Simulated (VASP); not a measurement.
Input of a VASP 6.6.1 run:

Contents of INCAR:

```
  PREC = Accurate
  ENCUT = 520
  EDIFF = 1E-7
  ISMEAR = 0
  SIGMA = 0.05
  LREAL = F
  LASPH = T
  NELM = 100
  ALGO = Normal
  ISIF = 2
  LWAVE = F
  LCHARG = F
  NBANDS = 16
```

The input KPOINTS:

```
Automatic mesh
0
Gamma
  8 8 8
```

File POSCAR:

```
ThH3
1.0
   -1.8056696414      1.8056696414      3.3889423907
    1.8056696414     -1.8056696414      3.3889423907
    1.8056696414      1.8056696414     -3.3889423907
H Th
3 1
Direct
    0.7500000000      0.2500000000      0.5000000000
    0.2500000000      0.7500000000      0.5000000000
    0.5000000000      0.5000000000      0.0000000000
    0.0000000000      0.0000000000      0.0000000000
```

Potentials or basis: VASP PAW LDA potentials, release 64 (H, Th).

Launch:

```sh
$ cat potpaw_LDA.64/H/POTCAR potpaw_LDA.64/Th/POTCAR > POTCAR
$ mpirun -np 1 vasp_std > vasp.out
```

(1) What does it give for the band gap on the k mesh?

(2) Estimate the pressure.

## Answers

(1) zero (an odd number of electrons rules out a gap without spin polarisation).

(2) -11.6 GPa.

Caveat: the cell stands under tension; spin-orbit coupling is left out, which moves the levels of the heavy elements; an odd number of electrons without spin polarisation forces a metal; a magnetic or distorted state may lie lower.

Run time: the LDA single point behind this (4 atoms in its input) needed 18 s of wall time on one MPI rank of Intel Xeon 6975P-C (Granite Rapids). The host was shared with other jobs, which can slow a run.
